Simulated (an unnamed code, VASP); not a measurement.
**KLiF2: VASP beside the unnamed code**

```
Li K F
1.0
     1.63837    0.94591    5.70483
    -1.63837    0.94591    5.70483
     0.00000   -1.89182    5.70483
Li K F
1 1 2
Direct
  0.00000 0.00000 0.00000
  0.50000 0.50000 0.50000
  0.26895 0.26895 0.26895
  0.73105 0.73105 0.73105
```

Alike in both runs: task single point; functional r2SCAN; k mesh 8 × 8 × 8; no spin polarisation.

|  | VASP | unnamed code |
| --- | --- | --- |
| version | VASP 6.6.1 | unnamed code |
| potentials or method | VASP PAW PBE potentials, release 64 (Li_sv, K_sv, F) | plane waves, PAW |
| plane-wave cutoff (eV) | 520 | 500 |
| occupations | gaussian, width 0.01 eV | fixed |
| valence electrons in the cell | 26 | 26 |

|  | VASP | unnamed code | unnamed code less VASP |
| --- | --- | --- | --- |
| gap on the k mesh at the Fermi level (eV) | 7.29 | 7.27 | -0.023 |
| rms of the force components (eV/Å) | 0.006 | 0.025 | +0.0189 |

VASP's potentials were made for PBE, not for r2SCAN. Atom by atom the forces differ by 0.019 eV/Å (rms over components).

Noted on VASP's run: the cutoff is under 1.25 times that of the potentials, so the pressure is a little rough.

Time and hardware:

- unnamed code: 4.5 s of wall time on 2 threads of an Arm Neoverse V1, started by `dft run input.yaml --threads 2 --pin off --max-ram 2764MiB --backend cpu --events-out ev --progress --plain --runs-dir out`.

Each time is that of a single run on a host shared with other jobs, which can slow it. A time includes anything else that the run computed. The unnamed code was a development build.
